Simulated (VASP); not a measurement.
# Al15GeO24 (a cell with a defect) in VASP: single point with PBE

Aim: the single point of Al15GeO24 (a cell with a defect) with PBE.

Everything below comes from runs of VASP 6.6.1. Logs are shortened: lines on timing, memory, paths and dates and some standing lists are left out, and cuts for length are marked.

### 1 The cell of the first run

The cell holds a defect, 40 atoms: a = 5.181 Å, b = 10.361 Å, c = 10.361 Å, α = 55.29°, β = 55.29°, γ = 55.29°.

### 2 Single point, PBE

INCAR

```
ALGO     = Normal         # electronic algorithm
EDIFF    = 1E-6           # SCF threshold, eV
ENCUT    = 520            # plane-wave cutoff, eV
GGA      = PE             # functional
GGA_COMPAT= F            
ISIF     = 2              # what is computed and relaxed
ISMEAR   = -1             # smearing method
LASPH    = T              # aspherical terms in the spheres
LCHARG   = F              # write CHGCAR
LREAL    = Auto         
LWAVE    = F              # write WAVECAR
NBANDS   = 128            # bands
NELM     = 120            # most SCF steps
PREC     = Accurate       # precision mode
SIGMA    = 0.01           # smearing width, eV
```

KPOINTS

```
Automatic mesh
0
Gamma
  1 1 1
  0.25 0.25 0.25
```

POSCAR

```
Al15GeO24
1.0
    2.4039417600      1.3879164200      4.3742070900
   -4.8078835200      2.7758328500      8.7484141900
    0.0000000000     -5.5516656900      8.7484141900
Al Ge O
15 1 24
Direct
    0.6598814711      0.3246141257      0.3220771656
    0.1488006739      0.0749969597      0.0736894701
    0.3544567340      0.1748379476      0.1750787969
    0.6480071769      0.3209192830      0.8295331834
    0.8507958434      0.4267907499      0.9272477007
    0.1550168479      0.0683817157      0.5756868205
    0.3564026584      0.1726235822      0.6781644605
    0.6425948663      0.8293776151      0.3236504099
    0.8560046630      0.9262848778      0.4251686914
    0.1494098881      0.5760276133      0.0705587892
    0.3501951226      0.6801788925      0.1729809294
    0.6483118218      0.8231688522      0.8239290151
    0.8519876418      0.9263150560      0.9261151922
    0.1390911518      0.5744038590      0.5752927211
    0.3477613245      0.6759105659      0.6785436367
    0.8637802341      0.4292479852      0.4318169082
    0.4453968216      0.0275649074      0.3743029389
    0.9480942151      0.1243357771      0.2773967825
    0.0605678017      0.3762804932      0.2115560309
    0.7504867743      0.2218628163      0.0282452249
    0.2845468922      0.2618518349      0.4740310307
    0.5518970237      0.4721899130      0.1260627022
    0.4448785214      0.0275380095      0.8756424616
    0.9454763972      0.1246114912      0.7777576439
    0.0540996966      0.3738863708      0.7214006489
    0.7593541731      0.2115819739      0.5302572174
    0.2492692407      0.2772650772      0.9717786905
    0.5272998687      0.4721662470      0.6416419851
    0.4190436367      0.5287148683      0.3763275830
    0.9416656108      0.6433943768      0.2617603627
    0.0578528275      0.8777105281      0.2214868023
    0.7493887190      0.7227765113      0.0269564095
    0.2513701312      0.7759783936      0.4721858912
    0.5573974879      0.9743072502      0.1234240708
    0.4451400717      0.5285106471      0.8755467999
    0.9374069558      0.6256430314      0.7794148962
    0.0559558235      0.8734106456      0.7229696847
    0.7464127738      0.7213500646      0.5273093480
    0.2521067451      0.7804539250      0.9682694663
    0.5598368667      0.9657780411      0.6267655801
```

Potentials or basis: VASP PAW PBE potentials, release 64 (Al, Ge_d, O).

Run with:

```console
> cat potpaw_PBE.64/Al/POTCAR potpaw_PBE.64/Ge_d/POTCAR potpaw_PBE.64/O/POTCAR > POTCAR
> mpirun -np 1 vasp_std > vasp.out
```

OUTCAR:

```text
EDIFF = 1E-6
   ENCUT = 520
   GGA = PE
   ISIF = 2
   ISMEAR = -1
   LASPH = T
   LREAL = Auto
   NELM = 120
   PREC = Accurate

 ion  position               nearest neighbor table
   1  0.660  0.325  0.322-  21 1.86  18 1.88  22 1.89  19 1.94  29 1.97  26 2.00  16 2.77   3 2.79
                            11 2.85   7 2.86   5 3.24   9 3.26
   2  0.149  0.075  0.074-  31 1.86  20 1.87  23 1.87  27 1.97  18 1.98  34 1.99   3 2.66   9 2.81
                            13 2.82   5 2.82  11 3.23   7 3.24   3 3.25
   3  0.354  0.175  0.175-  19 1.86  20 1.87  17 1.87  34 1.96  18 1.98  27 1.99   2 2.66   8 2.77
                             4 2.77   1 2.79   2 3.25   6 3.27  10 3.28
   4  0.648  0.321  0.830-  28 1.85  27 1.87  24 1.88  20 1.95  25 1.98  35 2.00   5 2.67   3 2.77
                             7 2.84  15 2.85  13 3.23   5 3.26
   5  0.851  0.427  0.927-  36 1.86  27 1.87  22 1.87  35 1.98  20 2.00  25 2.02   4 2.67  10 2.81
                            14 2.81   2 2.82  12 3.24   1 3.24   4 3.26
   6  0.155  0.068  0.576-  37 1.86  26 1.86  17 1.87  40 1.97  21 1.98  24 2.00   7 2.69   9 2.80
                            13 2.81  16 2.88  15 3.21   7 3.26   3 3.27
   7  0.356  0.173  0.678-  23 1.85  26 1.87  25 1.88  21 1.94  24 1.99  40 2.02   6 2.69  12 2.80
                             4 2.84   1 2.86   2 3.24   6 3.26  14 3.27
   8  0.643  0.829  0.324-  30 1.84  34 1.87  33 1.88  17 1.94  38 1.98  31 2.01   9 2.67   3 2.77
                            11 2.84  15 2.85   9 3.22  13 3.25
   9  0.856  0.926  0.425-  18 1.87  40 1.87  33 1.87  31 1.97  17 2.00  38 2.02   8 2.67   6 2.80
                            14 2.81   2 2.81   8 3.22  12 3.25   1 3.26
  10  0.149  0.576  0.071-  35 1.85  19 1.87  32 1.87  30 1.97  22 1.99  39 1.99  11 2.69  13 2.80
                             5 2.81  16 2.88  15 3.21  11 3.26   3 3.28
  11  0.350  0.680  0.173-  32 1.86  29 1.87  31 1.87  30 1.94  39 1.99  22 2.01  10 2.69  12 2.79
                             8 2.84   1 2.85   2 3.23  10 3.26  14 3.28
  12  0.648  0.823  0.824-  40 1.85  39 1.85  36 1.86  32 1.98  37 1.99  23 2.00  13 2.69  11 2.79
                             7 2.80  15 2.80   5 3.24  13 3.25   9 3.25
  13  0.852  0.926  0.926-  39 1.87  34 1.87  24 1.87  23 1.98  32 1.99  37 1.99  12 2.69  10 2.80
                             6 2.81   2 2.82   4 3.23  12 3.25   8 3.25
  14  0.139  0.574  0.575-  38 1.86  29 1.87  25 1.87  28 1.99  33 1.99  36 1.99  15 2.70   9 2.81
                             5 2.81  16 2.89  15 3.23   7 3.27  11 3.28
  15  0.348  0.676  0.679-  37 1.86  35 1.87  38 1.88  28 1.94  36 2.00  33 2.00  14 2.70  12 2.80
                             8 2.85   4 2.85  10 3.21   6 3.21  14 3.23
  16  0.864  0.429  0.432-  28 1.97  21 1.97  30 1.99  26 2.14  19 2.17  29 2.20   1 2.77   6 2.88
                            10 2.88  14 2.89
  17  0.445  0.028  0.374-   6 1.87   3 1.87   8 1.94   9 2.00
  18  0.948  0.124  0.277-   9 1.87   1 1.88   3 1.98   2 1.98
  19  0.061  0.376  0.212-   3 1.86  10 1.87   1 1.94  16 2.17
  20  0.750  0.222  0.028-   3 1.87   2 1.87   4 1.95   5 2.00
  21  0.285  0.262  0.474-   1 1.86   7 1.94  16 1.97   6 1.98
  22  0.552  0.472  0.126-   5 1.87   1 1.89  10 1.99  11 2.01
[... 16 lines left out ...]
  39  0.252  0.780  0.968-  12 1.85  13 1.87  11 1.99  10 1.99
  40  0.560  0.966  0.627-  12 1.85   9 1.87   6 1.97   7 2.02

  LATTYP: Found a base centered monoclinic cell.
 ALAT       =    14.1357249055
 B/A-ratio  =     0.6802457681
 C/A-ratio  =     0.3664920511
 COS(beta)  =    -0.1016821385

  Lattice vectors:

 A1 = (   7.2118252800,  -1.3879164300,  -4.3742071000)
 A2 = (   2.4039417600,   6.9395821100,  -4.3742071000)
 A3 = (   2.4039417600,   1.3879164200,   4.3742070900)

Analysis of symmetry for initial positions (statically):
=====================================================================
 Subroutine PRICEL returns:
 Original cell was already a primitive cell.

 Routine SETGRP: Setting up the symmetry group for a
 base centered monoclinic supercell.

 Subroutine GETGRP returns: Found  1 space group operations
 (whereof  1 operations were pure point group operations)
 out of a pool of  4 trial point group operations.

The static configuration has the point symmetry C_1 .

Analysis of symmetry for dynamics (positions and initial velocities):
=====================================================================
 Subroutine PRICEL returns:
 Original cell was already a primitive cell.

 Routine SETGRP: Setting up the symmetry group for a
 base centered monoclinic supercell.

 Subroutine GETGRP returns: Found  1 space group operations
 (whereof  1 operations were pure point group operations)
 out of a pool of  4 trial point group operations.

The dynamic configuration has the point symmetry C_1 .

 Subroutine INISYM returns: Found  1 space group operations
 (whereof  1 operations are pure point group operations),
 and found     1 'primitive' translations

----------------------------------------------------------------------------------------

                                     Primitive cell

  volume of cell :     350.2659

  direct lattice vectors                    reciprocal lattice vectors
     2.403941760  1.387916420  4.374207090     0.207991728  0.120084080  0.076204287
    -4.807883520  2.775832850  8.748414190    -0.103995864  0.060042040  0.038102144
     0.000000000 -5.551665690  8.748414190    -0.000000000 -0.120084080  0.038102144

  length of vectors
     5.180630815 10.361261641 10.361261640     0.251967932  0.125983966  0.125983966

  position of ions in fractional coordinates (direct lattice)
     0.659881471  0.324614126  0.322077166
     0.148800674  0.074996960  0.073689470
     0.354456734  0.174837948  0.175078797
     0.648007177  0.320919283  0.829533183
     0.850795843  0.426790750  0.927247701
     0.155016848  0.068381716  0.575686821
[... 32 lines left out ...]
     0.252106745  0.780453925  0.968269466
     0.559836867  0.965778041  0.626765580

  ion indices of the primitive-cell ions
   primitive index   ion index
                 1           1
                 2           2
                 3           3
                 4           4
                 5           5
                 6           6
[... 32 lines left out ...]
                39          39
                40          40

----------------------------------------------------------------------------------------

 KPOINTS: Automatic mesh

Automatic generation of k-mesh.
 Grid dimensions read from file:
 generate k-points for:    1    1    1

 Generating k-lattice:

  Cartesian coordinates                     Fractional coordinates (reciprocal lattice)
     0.207991728  0.120084080  0.076204287     1.000000000  0.000000000  0.000000000
    -0.103995864  0.060042040  0.038102144    -0.000000000  1.000000000  0.000000000
    -0.000000000 -0.120084080  0.038102144     0.000000000  0.000000000  1.000000000

  Length of vectors
     0.251967932  0.125983966  0.125983966

  Shift w.r.t. Gamma in fractional coordinates (k-lattice)
     0.250000000  0.250000000  0.250000000

 Subroutine IBZKPT returns following result:
 ===========================================

 Found      1 irreducible k-points:

 Following reciprocal coordinates:
            Coordinates               Weight
  0.250000  0.250000  0.250000      2.000000
   k-points           NKPTS =      1   k-points in BZ     NKDIM =      1   number of bands    NBANDS=    128
   number of dos      NEDOS =    301   number of ions     NIONS =     40
   total plane-waves  NPLWV = 256000
   dimension x,y,z NGX =    40 NGY =   80 NGZ =   80
   dimension x,y,z NGXF=    80 NGYF=  160 NGZF=  160
   ions per type =              15   1  24
   NGX,Y,Z   is equivalent  to a cutoff of  12.84, 12.84, 12.84 a.u.
   NGXF,Y,Z  is equivalent  to a cutoff of  25.67, 25.67, 25.67 a.u.
 SYSTEM =  unknown system
   PREC   = accura    normal or accurate (medium, high low for compatibility)
   ISTART =      0    job   : 0-new  1-cont  2-samecut
   ICHARG =      2    charge: 1-file 2-atom 10-const
   ISPIN  =      1    spin polarized calculation?
   LNONCOLLINEAR =      F non collinear calculations
   LSORBIT =      F    spin-orbit coupling
   LASPH  =      T    aspherical Exc in radial PAW
   ENCUT  =  520.0 eV  38.22 Ry    6.18 a.u.   9.63 19.27 19.27*2*pi/ulx,y,z
   NELM   =    120;   NELMIN=  2; NELMDL= -5     # of ELM steps
   EDIFF  = 0.1E-05   stopping-criterion for ELM
   LREAL  =      T    real-space projection
   EDIFFG = 0.1E-04   stopping-criterion for IOM
   NSW    =      0    number of steps for IOM
[... 5 lines left out ...]
   TEBEG  =    0.0;   TEEND  =   0.0 temperature during run
   PSTRESS=    0.0 pullay stress
   NELECT =     203.0000    total number of electrons
   NUPDOWN=      -1.0000    fix difference up-down
   EMIN   =  10.00;   EMAX   =-10.00  energy-range for DOS
   EFERMI =   0.00;   METHOD = LEGACY
   ISMEAR =    -1;   SIGMA  =   0.01  broadening in eV -4-tet -1-fermi 0-gaus
   EFERMI_NEDOS =   21; number of points for ismear=-14 and -15
   IALGO  =     38    algorithm
   IMIX   =      4    mixing-type and parameters
     AMIX     =   0.40;   BMIX     =  1.00
     AMIX_MAG =   1.60;   BMIX_MAG =  1.00
  volume/ion in A,a.u.               =       8.76        59.09
  Fermi-wavevector in a.u.,A,eV,Ry     =   1.364921  2.579327 25.347787  1.863010
  Thomas-Fermi vector in A             =   2.491195
   LORBIT       =      0    0 simple, 1 ext, 2 COOP (PROOUT), +10 PAW based schemes
   GGA     = PE    functional components
   LHFCALC =     F    Hartree Fock is set to
   AEXX    =    0.0000 exact exchange contribution
   IVDW    =     0    specifies the selected vdW correction
   LEPSILON=     F    determine dielectric tensor
   LRPA    =     F    only Hartree local field effects (RPA)
 non-spin polarized calculation
  energy-cutoff  :      520.00
  volume of cell :      350.27
 maximum number of plane-waves:      9444
 NGX is ok and might be reduce to    40

 number of electron     203.0000009 magnetization

 Free energy of the ion-electron system (eV)
  ---------------------------------------------------
  ext. energy  EPLUGINS =         0.00000000
  ---------------------------------------------------
  free energy    TOTEN  =      -293.68731665 eV

  energy without entropy =     -293.67345371  energy(sigma->0) =     -293.68038518

 E-fermi :   9.7411     XC(G=0): -11.6310

 val. band max:        5.7562210810   @ k =   0.2500   0.2500   0.2500
 cond. band min:       9.7410737895   @ k =   0.2500   0.2500   0.2500
 fundamental gap:      3.9848527085
 Fermi energy:         9.7410737895

 k-point     1 :       0.2500    0.2500    0.2500
  band No.  band energies     occupation
      1     -16.5521      2.00000
      2     -16.5438      2.00000
      3     -16.4830      2.00000
      4     -16.4537      2.00000
      5     -16.4493      2.00000
      6     -13.0690      2.00000
[... 105 lines left out ...]
    112      15.5282      0.00000
    113      15.6928      0.00000
 [bands above 113 left out]

------------------------ aborting loop because EDIFF is reached ----------------------------------------

  FORCE on cell =-STRESS in cart. coord.  units (eV):
  Direction    XX          YY          ZZ          XY          YZ          ZX
  --------------------------------------------------------------------------------------
  -------------------------------------------------------------------------------------
  Total       11.4990833     11.9307460      8.6368266     -0.4282066     -0.2404669     -0.0287417
  in kB       52.5988153     54.5733158     39.5063535     -1.9586917     -1.0999377     -0.1314694
  external PRESSURE =      48.8928282 kB  Pullay stress =       0.0000000 kB

 VOLUME and BASIS-vectors are now :
 -----------------------------------------------------------------------------
  energy-cutoff  :      520.00
  volume of cell :      350.27
      direct lattice vectors                 reciprocal lattice vectors
     2.403941760  1.387916420  4.374207090     0.207991728  0.120084080  0.076204287
    -4.807883520  2.775832850  8.748414190    -0.103995864  0.060042040  0.038102144
     0.000000000 -5.551665690  8.748414190    -0.000000000 -0.120084080  0.038102144

 POSITION                                       TOTAL-FORCE (eV/Angst)
 -----------------------------------------------------------------------------------
      0.02561      0.02887      8.54398        -0.004376     -0.001274     -0.005682
     -0.00287      0.00560      1.95166        -0.002933     -0.001349     -0.007845
      0.01149      0.00530      4.61168        -0.000583      0.000645      0.015267
      0.01483     -2.81509     12.89915        -0.003280      0.002266     -0.009042
     -0.00670     -2.78224     15.56725         0.002621     -0.001948      0.005538
      0.04388     -2.79105      6.31265        -0.003865      0.007546     -0.005905
[... 32 lines left out ...]
     -3.14628     -2.85920     16.40132        -0.003176      0.001372      0.000071
     -3.29753     -0.02175     16.38107         0.001444      0.000860      0.000107
 -----------------------------------------------------------------------------------
    total drift:                               -0.001130     -0.007369      0.004678

  FREE ENERGIE OF THE ION-ELECTRON SYSTEM (eV)
  ---------------------------------------------------
  free  energy   TOTEN  =      -293.6873166530 eV

  energy  without entropy=     -293.6734537094  energy(sigma->0) =     -293.68038518
```

It took 2.6 min on 1 thread of Intel Xeon 8481C, shared host; peak memory 0.55 GiB.

Results:

```yaml
Free_energy: -293.6873 eV
Pressure: 4.9 GPa
Largest_force: 0.018 eV/Å
Band_gap_on_the_k_mesh: zero (an odd number of electrons rules out a gap without spin polarisation)
```

Forces in eV/Å, atoms in the order of the input:
```
Al  -0.004 -0.001 -0.006
Al  -0.003 -0.001 -0.008
Al  -0.001  0.001  0.015
Al  -0.003  0.002 -0.009
Al   0.003 -0.002  0.006
Al  -0.004  0.008 -0.006
Al  -0.003 -0.001  0.010
Al   0.002 -0.003 -0.010
Al  -0.002  0.000  0.004
Al   0.002 -0.012 -0.006
Al   0.004 -0.004  0.011
Al   0.003  0.000 -0.005
Al  -0.002 -0.003  0.003
Al   0.009  0.005 -0.006
Al   0.003  0.000  0.007
Ge   0.004  0.005  0.005
O   -0.001 -0.003 -0.001
O    0.003  0.001 -0.001
O    0.000  0.010 -0.007
O    0.004  0.002  0.002
O    0.008 -0.003  0.006
O    0.000  0.002 -0.003
O   -0.002 -0.002  0.000
O   -0.001 -0.002 -0.001
O    0.001 -0.001 -0.002
O    0.007 -0.006 -0.003
O   -0.001  0.002 -0.003
O   -0.004 -0.011  0.007
O   -0.005 -0.004 -0.004
O   -0.010  0.014  0.004
O    0.000  0.006  0.004
O    0.000  0.002 -0.003
O   -0.002 -0.001 -0.002
O    0.003  0.001 -0.001
O    0.000  0.001  0.003
O   -0.001 -0.003  0.000
O   -0.002  0.002 -0.001
O   -0.001 -0.004  0.001
O   -0.003  0.001  0.000
O    0.001  0.001  0.000
```

Caveat: the k points lie up to 1.22 Å⁻¹ apart, too coarse for converged energies and pressures of a metal; an odd number of electrons without spin polarisation forces a metal; a magnetic or distorted state may lie lower.

The gap in the log of VASP goes by the Fermi energy; the results here count the filled bands.